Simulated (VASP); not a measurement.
# F (Fm-3m) in VASP: notebook

F is run at these levels: PBE; tasks: single point, relaxation of cell and atoms.

Program: VASP 6.6.1. These are calculated values, not measurements. Logs are shortened: lines on timing, memory, paths and dates and some standing lists are left out, and cuts for length are marked.

### 1 The cell of the first run

The structure is cubic, space group Fm-3m (No. 225). Conventional cell: a = 2.880 Å, b = 2.880 Å, c = 2.880 Å, α = 90.00°, β = 90.00°, γ = 90.00°. F (site symmetry m-3m) has 12 F at 2.04 Å within 2.7 Å.

### 2 Single point, PBE

INCAR reads:

```
SYSTEM = F
PREC = Accurate
ENCUT = 600
EDIFF = 1E-6
ISMEAR = -1
SIGMA = 0.08
LREAL = .FALSE.
LASPH = .TRUE.
NELM = 120
ALGO = Normal
ISIF = 2
LWAVE = .FALSE.
LCHARG = .FALSE.
GGA = PE
NBANDS = 10
GGA_COMPAT = .FALSE.
```

KPOINTS reads:

```
Automatic mesh
0
G
  21 21 21
  0 0 0
```

POSCAR reads:

```
F
1.0
    0.0000000000      1.4400187427      1.4400187427
    1.4400187427      0.0000000000      1.4400187427
    1.4400187427      1.4400187427      0.0000000000
F
1
Direct
    0.0000000000      0.0000000000      0.0000000000
```

Potentials or basis: VASP PAW PBE potentials, release 64 (F).

On the command line:

```bash
> cat potpaw_PBE.64/F/POTCAR > POTCAR
> mpirun -np 1 vasp_std > vasp.out
```

OUTCAR:

```text
SYSTEM = F
   PREC = Accurate
   ENCUT = 600
   EDIFF = 1E-6
   ISMEAR = -1
   LREAL = .FALSE.
   LASPH = .TRUE.
   NELM = 120
   ISIF = 2
   GGA = PE

 ion  position               nearest neighbor table
   1  0.000  0.000  0.000-

  LATTYP: Found a face centered cubic cell.
 ALAT       =     2.8800374854

  Lattice vectors:

 A1 = (   0.0000000000,   1.4400187427,   1.4400187427)
 A2 = (   1.4400187427,   0.0000000000,   1.4400187427)
 A3 = (   1.4400187427,   1.4400187427,   0.0000000000)

Analysis of symmetry for initial positions (statically):
=====================================================================
 Subroutine PRICEL returns:
 Original cell was already a primitive cell.

 Routine SETGRP: Setting up the symmetry group for a
 face centered cubic supercell.

 Subroutine GETGRP returns: Found 48 space group operations
 (whereof 48 operations were pure point group operations)
 out of a pool of 48 trial point group operations.

The static configuration has the point symmetry O_h .

Analysis of symmetry for dynamics (positions and initial velocities):
=====================================================================
 Subroutine PRICEL returns:
 Original cell was already a primitive cell.

 Routine SETGRP: Setting up the symmetry group for a
 face centered cubic supercell.

 Subroutine GETGRP returns: Found 48 space group operations
 (whereof 48 operations were pure point group operations)
 out of a pool of 48 trial point group operations.

The dynamic configuration has the point symmetry O_h .

 Subroutine INISYM returns: Found 48 space group operations
 (whereof 48 operations are pure point group operations),
 and found     1 'primitive' translations

----------------------------------------------------------------------------------------

                                     Primitive cell

  volume of cell :       5.9722

  direct lattice vectors                    reciprocal lattice vectors
     0.000000000  1.440018743  1.440018743    -0.347217703  0.347217703  0.347217703
     1.440018743  0.000000000  1.440018743     0.347217703 -0.347217703  0.347217703
     1.440018743  1.440018743  0.000000000     0.347217703  0.347217703 -0.347217703

  length of vectors
     2.036494036  2.036494036  2.036494036     0.601398703  0.601398703  0.601398703

  position of ions in fractional coordinates (direct lattice)
     0.000000000  0.000000000  0.000000000

  ion indices of the primitive-cell ions
   primitive index   ion index
                 1           1

----------------------------------------------------------------------------------------

 KPOINTS: Automatic mesh

Automatic generation of k-mesh.
 Grid dimensions read from file:
 generate k-points for:   21   21   21

 Generating k-lattice:

  Cartesian coordinates                     Fractional coordinates (reciprocal lattice)
    -0.016534176  0.016534176  0.016534176     0.047619048  0.000000000  0.000000000
     0.016534176 -0.016534176  0.016534176     0.000000000  0.047619048  0.000000000
     0.016534176  0.016534176 -0.016534176     0.000000000  0.000000000  0.047619048

  Length of vectors
     0.028638033  0.028638033  0.028638033

  Shift w.r.t. Gamma in fractional coordinates (k-lattice)
     0.000000000  0.000000000  0.000000000

 Subroutine IBZKPT returns following result:
 ===========================================

 Found    286 irreducible k-points:

 Following reciprocal coordinates:
            Coordinates               Weight
  0.000000  0.000000  0.000000      1.000000
  0.047619  0.000000  0.000000      8.000000
  0.095238  0.000000  0.000000      8.000000
  0.142857  0.000000  0.000000      8.000000
  0.190476  0.000000  0.000000      8.000000
  0.238095  0.000000  0.000000      8.000000
[... 16 lines left out ...]
 -0.428571  0.047619  0.000000     24.000000
 -0.380952  0.047619  0.000000     24.000000
 [... further k-points ...]
   k-points           NKPTS =    286   k-points in BZ     NKDIM =    286   number of bands    NBANDS=     10
   number of dos      NEDOS =    301   number of ions     NIONS =      1
   total plane-waves  NPLWV =   4096
   dimension x,y,z NGX =    16 NGY =   16 NGZ =   16
   dimension x,y,z NGXF=    32 NGYF=   32 NGZF=   32
   ions per type =               1
   NGX,Y,Z   is equivalent  to a cutoff of  13.06, 13.06, 13.06 a.u.
   NGXF,Y,Z  is equivalent  to a cutoff of  26.12, 26.12, 26.12 a.u.
 SYSTEM =  F
   PREC   = accura    normal or accurate (medium, high low for compatibility)
   ISTART =      0    job   : 0-new  1-cont  2-samecut
   ICHARG =      2    charge: 1-file 2-atom 10-const
   ISPIN  =      1    spin polarized calculation?
   LNONCOLLINEAR =      F non collinear calculations
   LSORBIT =      F    spin-orbit coupling
   LASPH  =      T    aspherical Exc in radial PAW
   ENCUT  =  600.0 eV  44.10 Ry    6.64 a.u.   4.07  4.07  4.07*2*pi/ulx,y,z
   NELM   =    120;   NELMIN=  2; NELMDL= -5     # of ELM steps
   EDIFF  = 0.1E-05   stopping-criterion for ELM
   LREAL  =      F    real-space projection
   EDIFFG = 0.1E-04   stopping-criterion for IOM
   NSW    =      0    number of steps for IOM
   IBRION =     -1    ionic relax: 0-MD 1-quasi-New 2-CG
   NFREE  =      0    steps in history (QN), initial steepest desc. (CG)
   ISIF   =      2    stress and relaxation
   ISYM   =      2    0-nonsym 1-usesym 2-fastsym
   POTIM  = 0.5000    time-step for ionic-motion
   TEBEG  =    0.0;   TEEND  =   0.0 temperature during run
   PSTRESS=    0.0 pullay stress
   NELECT =       7.0000    total number of electrons
   NUPDOWN=      -1.0000    fix difference up-down
   EMIN   =  10.00;   EMAX   =-10.00  energy-range for DOS
   EFERMI =   0.00;   METHOD = LEGACY
   ISMEAR =    -1;   SIGMA  =   0.08  broadening in eV -4-tet -1-fermi 0-gaus
   EFERMI_NEDOS =   21; number of points for ismear=-14 and -15
   IALGO  =     38    algorithm
   IMIX   =      4    mixing-type and parameters
     AMIX     =   0.40;   BMIX     =  1.00
     AMIX_MAG =   1.60;   BMIX_MAG =  1.00
  volume/ion in A,a.u.               =       5.97        40.30
  Fermi-wavevector in a.u.,A,eV,Ry     =   1.726087  3.261832 40.536880  2.979377
  Thomas-Fermi vector in A             =   2.801465
   LORBIT       =      0    0 simple, 1 ext, 2 COOP (PROOUT), +10 PAW based schemes
   GGA     = PE    functional components
   LHFCALC =     F    Hartree Fock is set to
   AEXX    =    0.0000 exact exchange contribution
   IVDW    =     0    specifies the selected vdW correction
   LEPSILON=     F    determine dielectric tensor
   LRPA    =     F    only Hartree local field effects (RPA)
 non-spin polarized calculation
  energy-cutoff  :      600.00
  volume of cell :        5.97
 maximum number of plane-waves:       207
   NGX =  9   NGY =  9   NGZ =  9

 number of electron       6.9999991 magnetization

 Free energy of the ion-electron system (eV)
  ---------------------------------------------------
  ext. energy  EPLUGINS =         0.00000000
  ---------------------------------------------------
  free energy    TOTEN  =         0.04488272 eV

  energy without entropy =        0.07075477  energy(sigma->0) =        0.05781875

 E-fermi :   2.8527     XC(G=0): -13.4899

 val. band max:        2.8407248079   @ k =   0.3810   0.0952   0.0476
 cond. band min:       2.8604289517   @ k =  -0.0952   0.0476   0.0000
 fundamental gap:      0.0197041438
 Fermi energy:         2.8526615320

 k-point     1 :       0.0000    0.0000    0.0000
  band No.  band energies     occupation
      1     -23.7280      2.00000
      2       4.0610      0.00000
      3       4.0610      0.00000
      4       4.0610      0.00000
      5      23.5285      0.00000
      6      45.0424      0.00000
      7      45.0424      0.00000
      8      45.0424      0.00000
      9      50.5546      0.00000
     10      59.6227      0.00000

 k-point     2 :       0.0476    0.0000    0.0000
  band No.  band energies     occupation
      1     -23.6528      2.00000
      2       3.8468      0.00001
      3       4.0397      0.00000
      4       4.0397      0.00000
      5      23.6816      0.00000
      6      43.7908      0.00000
      7      45.1332      0.00000
      8      45.1332      0.00000
      9      51.9206      0.00000
     10      57.5624      0.00000

 k-point     3 :       0.0952    0.0000    0.0000
  band No.  band energies     occupation
      1     -23.4293      2.00000
      2       3.2307      0.01758
      3       3.9781      0.00000
      4       3.9781      0.00000
      5      24.1143      0.00000
      6      41.5676      0.00000
      7      45.3568      0.00000
      8      45.3568      0.00000
      9      53.9675      0.00000
     10      55.5568      0.00000

 k-point     4 :       0.1429    0.0000    0.0000
  band No.  band energies     occupation
      1     -23.0644      2.00000
      2       2.2807      1.99843
      3       3.8827      0.00001
      4       3.8827      0.00001
      5      24.7571      0.00000
      6      39.3712      0.00000
      7      45.5513      0.00000
      8      45.5513      0.00000
      9      53.8946      0.00000
     10      54.1650      0.00000
[... 222 lines left out ...]
 k-point    22 :      -0.4762    0.0476    0.0000
  band No.  band energies     occupation
      1     -18.9389      2.00000
      2      -5.5857      2.00000
      3       2.9980      0.27970
      4       3.1413      0.05279
      5      28.6999      0.00000
      6      31.8304      0.00000
      7      41.1906      0.00000
      8      42.2263      0.00000
      9      50.1042      0.00000
     10      63.5387      0.00000

 k-point    23 :      -0.4286    0.0476    0.0000
  band No.  band energies     occupation
      1     -19.1531      2.00000
      2      -5.2503      2.00000
      3       2.9840      0.32459
      4       3.2052      0.02409
      5      28.6057      0.00000
      6      31.9943      0.00000
      7      41.3219      0.00000
      8      42.3654      0.00000
      9      50.1971      0.00000
     10      61.4228      0.00000

 k-point    24 :      -0.3810    0.0476    0.0000
  band No.  band energies     occupation
      1     -19.6343      2.00000
      2      -4.4740      2.00000
      3       3.0113      0.24201
      4       3.3008      0.00736
      5      28.3561      0.00000
      6      32.4051      0.00000
      7      41.6330      0.00000
      8      42.7467      0.00000
      9      50.4330      0.00000
     10      58.8970      0.00000

 [... further k-points ...]

------------------------ aborting loop because EDIFF is reached ----------------------------------------

  FORCE on cell =-STRESS in cart. coord.  units (eV):
  Direction    XX          YY          ZZ          XY          YZ          ZX
  --------------------------------------------------------------------------------------
  -------------------------------------------------------------------------------------
  Total        4.0610215      4.0610215      4.0610215     -0.0000000      0.0000000      0.0000000
  in kB     1089.4603808   1089.4603808   1089.4603808     -0.0000000      0.0000000      0.0000000
  external PRESSURE =    1089.4603808 kB  Pullay stress =       0.0000000 kB

 VOLUME and BASIS-vectors are now :
 -----------------------------------------------------------------------------
  energy-cutoff  :      600.00
  volume of cell :        5.97
      direct lattice vectors                 reciprocal lattice vectors
     0.000000000  1.440018743  1.440018743    -0.347217703  0.347217703  0.347217703
     1.440018743  0.000000000  1.440018743     0.347217703 -0.347217703  0.347217703
     1.440018743  1.440018743  0.000000000     0.347217703  0.347217703 -0.347217703

 POSITION                                       TOTAL-FORCE (eV/Angst)
 -----------------------------------------------------------------------------------
      0.00000      0.00000      0.00000         0.000000      0.000000      0.000000
 -----------------------------------------------------------------------------------
    total drift:                                0.000000      0.000000      0.000000

  FREE ENERGIE OF THE ION-ELECTRON SYSTEM (eV)
  ---------------------------------------------------
  free  energy   TOTEN  =         0.0448827213 eV

  energy  without entropy=        0.0707547703  energy(sigma->0) =        0.05781875
```

Wall time 14 s (1 thread of Intel Xeon (Emerald Rapids), shared host); peak memory 0.12 GiB.

Results:

* Free energy: 0.0449 eV
* Pressure: 108.9 GPa
* Band gap on the k mesh: zero (an odd number of electrons rules out a gap without spin polarisation)

Levels at points of the mesh, in eV from the Fermi level:
| k point | band 1 | band 2 | band 3 | band 4 | band 5 | band 6 | band 7 | band 8 | band 9 |
| --- | --- | --- | --- | --- | --- | --- | --- | --- | --- |
| (0.00, 0.00, 0.00) | -26.58 | 1.21 | 1.21 | 1.21 | 20.68 | 42.19 | 42.19 | 42.19 | 47.70 |

Caveat: the cell stands under pressure; an odd number of electrons without spin polarisation forces a metal; a magnetic or distorted state may lie lower.

(Continued in part 2 of 2.)

The gap in the log of VASP goes by the Fermi energy; the results here count the filled bands.